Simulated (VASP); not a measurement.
# WSe2 (P6_3/mmc) in VASP: a series of runs, part 2 of 2

VASP 6.6.1. Earlier steps stand in the parts before.

## (4) Single point, r2SCAN (biaxial strain in the a-b plane: -1.0 %)

POSCAR

```
WSe2
1.0
    3.2819644797      0.0000000000      0.0000000000
   -1.6409822399      2.8422646138      0.0000000000
    0.0000000000      0.0000000000     13.8112896731
W Se
2 4
Direct
    0.6666666667      0.3333333333      0.7500000000
    0.3333333333      0.6666666667      0.2500000000
    0.3333333333      0.6666666667      0.8710528356
    0.6666666667      0.3333333333      0.3710528356
    0.3333333333      0.6666666667      0.6289471644
    0.6666666667      0.3333333333      0.1289471644
```

INCAR.step1

```
SYSTEM = WSe2
ALGO = Normal
EDIFF = 1E-4
ENCUT = 520
GGA = PE
ISMEAR = 0
LASPH = .TRUE.
LCHARG = .FALSE.
LREAL = .FALSE.
LWAVE = .TRUE.
NBANDS = 35
NELM = 80
PREC = Accurate
SIGMA = 0.02
```

INCAR.step2

```
SYSTEM = WSe2
ALGO = Normal
EDIFF = 1E-6
ENCUT = 520
ISIF = 2
ISMEAR = 0
ISTART = 1
LASPH = .TRUE.
LCHARG = .FALSE.
LMIXTAU = .TRUE.
LREAL = .FALSE.
LWAVE = .FALSE.
METAGGA = R2SCAN
NBANDS = 35
NELM = 80
PREC = Accurate
SIGMA = 0.02
```

KPOINTS

```
k-points
0
G
  12 12 2
  0 0 0
```

Potentials or basis: VASP PAW PBE potentials, release 64 (W_sv, Se).

Run with:

```console
$ cat potpaw_PBE.64/W_sv/POTCAR potpaw_PBE.64/Se/POTCAR > POTCAR
$ cp INCAR.step1 INCAR
$ mpirun -np 1 vasp_std > vasp.out
$ cp INCAR.step2 INCAR
$ mpirun -np 1 vasp_std > vasp.out
```

OUTCAR:

```text
SYSTEM = WSe2
   EDIFF = 1E-6
   ENCUT = 520
   ISIF = 2
   ISMEAR = 0
   ISTART = 1
   LASPH = .TRUE.
   LREAL = .FALSE.
   METAGGA = R2SCAN
   NELM = 80
   PREC = Accurate

 ion  position               nearest neighbor table
   1  0.667  0.333  0.750-   3 2.53   5 2.53   3 2.53   5 2.53   3 2.53   5 2.53
   2  0.333  0.667  0.250-   4 2.53   6 2.53   4 2.53   6 2.53   4 2.53   6 2.53
   3  0.333  0.667  0.871-   1 2.53   1 2.53   1 2.53
   4  0.667  0.333  0.371-   2 2.53   2 2.53   2 2.53
   5  0.333  0.667  0.629-   1 2.53   1 2.53   1 2.53
   6  0.667  0.333  0.129-   2 2.53   2 2.53   2 2.53

  LATTYP: Found a hexagonal cell.
 ALAT       =     3.2819644797
 C/A-ratio  =     4.2082386200

  Lattice vectors:

 A1 = (   3.2819644797,   0.0000000000,   0.0000000000)
 A2 = (  -1.6409822399,   2.8422646138,   0.0000000000)
 A3 = (   0.0000000000,   0.0000000000,  13.8112896731)

Analysis of symmetry for initial positions (statically):
=====================================================================
 Subroutine PRICEL returns:
 Original cell was already a primitive cell.

 Routine SETGRP: Setting up the symmetry group for a
 hexagonal supercell.

 Subroutine GETGRP returns: Found 24 space group operations
 (whereof 12 operations were pure point group operations)
 out of a pool of 24 trial point group operations.

The static configuration has the point symmetry D_3d.
 The point group associated with its full space group is D_6h.

Analysis of symmetry for dynamics (positions and initial velocities):
=====================================================================
 Subroutine PRICEL returns:
 Original cell was already a primitive cell.

 Routine SETGRP: Setting up the symmetry group for a
 hexagonal supercell.

 Subroutine GETGRP returns: Found 24 space group operations
 (whereof 12 operations were pure point group operations)
 out of a pool of 24 trial point group operations.

The dynamic configuration has the point symmetry D_3d.
 The point group associated with its full space group is D_6h.

 Subroutine INISYM returns: Found 24 space group operations
 (whereof 12 operations are pure point group operations),
 and found     1 'primitive' translations

----------------------------------------------------------------------------------------

                                     Primitive cell

  volume of cell :     128.8346

  direct lattice vectors                    reciprocal lattice vectors
     3.281964480  0.000000000  0.000000000     0.304695558  0.175916063  0.000000000
    -1.640982240  2.842264614  0.000000000     0.000000000  0.351832125  0.000000000
     0.000000000  0.000000000 13.811289673     0.000000000  0.000000000  0.072404535

  length of vectors
     3.281964480  3.281964480 13.811289673     0.351832125  0.351832125  0.072404535

  position of ions in fractional coordinates (direct lattice)
     0.666666667  0.333333333  0.750000000
     0.333333333  0.666666667  0.250000000
     0.333333333  0.666666667  0.871052836
     0.666666667  0.333333333  0.371052836
     0.333333333  0.666666667  0.628947164
     0.666666667  0.333333333  0.128947164

  ion indices of the primitive-cell ions
[... 25 lines left out ...]

  Shift w.r.t. Gamma in fractional coordinates (k-lattice)
     0.000000000  0.000000000  0.000000000

 Subroutine IBZKPT returns following result:
 ===========================================

 Found     38 irreducible k-points:

 Following reciprocal coordinates:
            Coordinates               Weight
  0.000000  0.000000  0.000000      1.000000
  0.083333  0.000000  0.000000      6.000000
  0.166667  0.000000  0.000000      6.000000
  0.250000  0.000000  0.000000      6.000000
  0.333333  0.000000  0.000000      6.000000
  0.416667  0.000000  0.000000      6.000000
[... 16 lines left out ...]
  0.250000  0.000000  0.500000      6.000000
  0.333333  0.000000  0.500000      6.000000
 [... further k-points ...]
   k-points           NKPTS =     38   k-points in BZ     NKDIM =     38   number of bands    NBANDS=     35
   number of dos      NEDOS =    301   number of ions     NIONS =      6
   total plane-waves  NPLWV =  62208
   dimension x,y,z NGX =    24 NGY =   24 NGZ =  108
   dimension x,y,z NGXF=    48 NGYF=   48 NGZF=  216
   ions per type =               2   4
   NGX,Y,Z   is equivalent  to a cutoff of  12.16, 12.16, 13.00 a.u.
   NGXF,Y,Z  is equivalent  to a cutoff of  24.31, 24.31, 26.00 a.u.
 SYSTEM =  WSe2
   PREC   = accura    normal or accurate (medium, high low for compatibility)
   ISTART =      1    job   : 0-new  1-cont  2-samecut
   ICHARG =      0    charge: 1-file 2-atom 10-const
   ISPIN  =      1    spin polarized calculation?
   LNONCOLLINEAR =      F non collinear calculations
   LSORBIT =      F    spin-orbit coupling
   LASPH  =      T    aspherical Exc in radial PAW
   ENCUT  =  520.0 eV  38.22 Ry    6.18 a.u.   6.10  6.10 25.68*2*pi/ulx,y,z
   NELM   =     80;   NELMIN=  2; NELMDL=  0     # of ELM steps
   EDIFF  = 0.1E-05   stopping-criterion for ELM
   LREAL  =      F    real-space projection
   EDIFFG = 0.1E-04   stopping-criterion for IOM
   NSW    =      0    number of steps for IOM
   IBRION =     -1    ionic relax: 0-MD 1-quasi-New 2-CG
   NFREE  =      0    steps in history (QN), initial steepest desc. (CG)
   ISIF   =      2    stress and relaxation
   ISYM   =      2    0-nonsym 1-usesym 2-fastsym
   POTIM  = 0.5000    time-step for ionic-motion
   TEBEG  =    0.0;   TEEND  =   0.0 temperature during run
   PSTRESS=    0.0 pullay stress
   NELECT =      52.0000    total number of electrons
   NUPDOWN=      -1.0000    fix difference up-down
   EMIN   =  10.00;   EMAX   =-10.00  energy-range for DOS
   EFERMI =   0.00;   METHOD = LEGACY
   ISMEAR =     0;   SIGMA  =   0.02  broadening in eV -4-tet -1-fermi 0-gaus
   EFERMI_NEDOS =   21; number of points for ismear=-14 and -15
   IALGO  =     38    algorithm
   IMIX   =      4    mixing-type and parameters
     AMIX     =   0.40;   BMIX     =  1.00
     AMIX_MAG =   1.60;   BMIX_MAG =  1.00
  volume/ion in A,a.u.               =      21.47       144.90
  Fermi-wavevector in a.u.,A,eV,Ry     =   1.209851  2.286286 19.915371  1.463738
  Thomas-Fermi vector in A             =   2.345415
   LORBIT       =      0    0 simple, 1 ext, 2 COOP (PROOUT), +10 PAW based schemes
   METAGGA = R2SCAN    functional components
   LHFCALC =     F    Hartree Fock is set to
   AEXX    =    0.0000 exact exchange contribution
   IVDW    =     0    specifies the selected vdW correction
   LEPSILON=     F    determine dielectric tensor
   LRPA    =     F    only Hartree local field effects (RPA)
 non-spin polarized calculation
 Gauss-broadening in eV      SIGMA  =   0.02
  energy-cutoff  :      520.00
  volume of cell :      128.83
 maximum number of plane-waves:      3510
   NGX = 13   NGY = 13   NGZ = 51

 number of electron      51.9999998 magnetization

 Free energy of the ion-electron system (eV)
  ---------------------------------------------------
  ext. energy  EPLUGINS =         0.00000000
  ---------------------------------------------------
  free energy    TOTEN  =      -163.57093444 eV

  energy without entropy =     -163.57093444  energy(sigma->0) =     -163.57093444

 E-fermi :   5.4821     XC(G=0): -10.9659

 val. band max:        5.2426426639   @ k =   0.0000   0.0000   0.0000
 cond. band min:       6.6417501778   @ k =   0.1667   0.1667   0.0000
 fundamental gap:      1.3991075138
 Fermi energy:         5.4820992774

 k-point     1 :       0.0000    0.0000    0.0000
  band No.  band energies     occupation
      1     -70.8428      2.00000
      2     -70.8428      2.00000
      3     -34.4457      2.00000
      4     -34.4457      2.00000
      5     -34.3096      2.00000
      6     -34.3096      2.00000
[... 901 lines left out ...]
     34       9.6137      0.00000
     35      11.6211      0.00000

 [... further k-points ...]
[... 5 lines left out ...]
  --------------------------------------------------------------------------------------
  -------------------------------------------------------------------------------------
  Total        2.2023684      2.2023684      0.4770893     -0.0000000      0.0000000      0.0000000
  in kB       27.3884794     27.3884794      5.9330449     -0.0000000      0.0000000      0.0000000
  external PRESSURE =      20.2366679 kB  Pullay stress =       0.0000000 kB

 VOLUME and BASIS-vectors are now :
 -----------------------------------------------------------------------------
  energy-cutoff  :      520.00
  volume of cell :      128.83
      direct lattice vectors                 reciprocal lattice vectors
     3.281964480  0.000000000  0.000000000     0.304695558  0.175916063  0.000000000
    -1.640982240  2.842264614  0.000000000     0.000000000  0.351832125  0.000000000
     0.000000000  0.000000000 13.811289673     0.000000000  0.000000000  0.072404535

 POSITION                                       TOTAL-FORCE (eV/Angst)
 -----------------------------------------------------------------------------------
      1.64098      0.94742     10.35847         0.000000     -0.000000      0.000000
     -0.00000      1.89484      3.45282        -0.000000      0.000000      0.000000
     -0.00000      1.89484     12.03036         0.000000     -0.000000      0.078322
      1.64098      0.94742      5.12472        -0.000000      0.000000      0.078322
     -0.00000      1.89484      8.68657        -0.000000     -0.000000     -0.078322
      1.64098      0.94742      1.78093         0.000000      0.000000     -0.078322
 -----------------------------------------------------------------------------------
    total drift:                               -0.000000      0.000000     -0.000000

  FREE ENERGIE OF THE ION-ELECTRON SYSTEM (eV)
  ---------------------------------------------------
  free  energy   TOTEN  =      -163.5709344353 eV

  energy  without entropy=     -163.5709344353  energy(sigma->0) =     -163.57093444
```

Wall time 3.6 min (1 thread of Intel Xeon 6975P-C (Granite Rapids), shared host); peak memory 0.34 GiB.

Results:

| Quantity | Value |
| --- | --- |
| Free energy | -163.5709 eV |
| Pressure | 2.0 GPa |
| Largest force | 0.078 eV/Å |
| Band gap on the k mesh | 1.40 eV (least direct gap 1.71 eV) |

Forces in eV/Å, atoms in the order of the input:
```
W    0.000  0.000  0.000
W    0.000  0.000  0.000
Se   0.000  0.000  0.078
Se   0.000  0.000  0.078
Se   0.000  0.000 -0.078
Se   0.000  0.000 -0.078
```

Levels at points of the mesh, in eV from the valence-band top:
| k point | band 23 | band 24 | band 25 | band 26 | band 27 | band 28 | band 29 | band 30 |
| --- | --- | --- | --- | --- | --- | --- | --- | --- |
| (0.00, 0.00, 0.00) | -1.41 | -1.41 | -0.87 | 0.00 | 3.04 | 3.04 | 3.06 | 3.06 |
| (0.50, 0.00, 0.00) | -1.23 | -1.19 | -1.17 | -1.08 | 2.50 | 2.52 | 2.74 | 2.97 |
| (0.00, 0.00, 0.50) | -1.42 | -1.42 | -0.26 | -0.26 | 3.05 | 3.05 | 3.05 | 3.05 |
| (0.50, 0.00, 0.50) | -1.20 | -1.20 | -1.14 | -1.14 | 2.51 | 2.51 | 2.87 | 2.87 |

Caveat: the cell differs from its parent crystal (biaxial strain in the a-b plane: -1.0 %); the PAW data sets were made with another functional, which shifts forces and pressure a little; spin-orbit coupling is left out, which moves the levels of the heavy elements. A k mesh can miss the band edges.
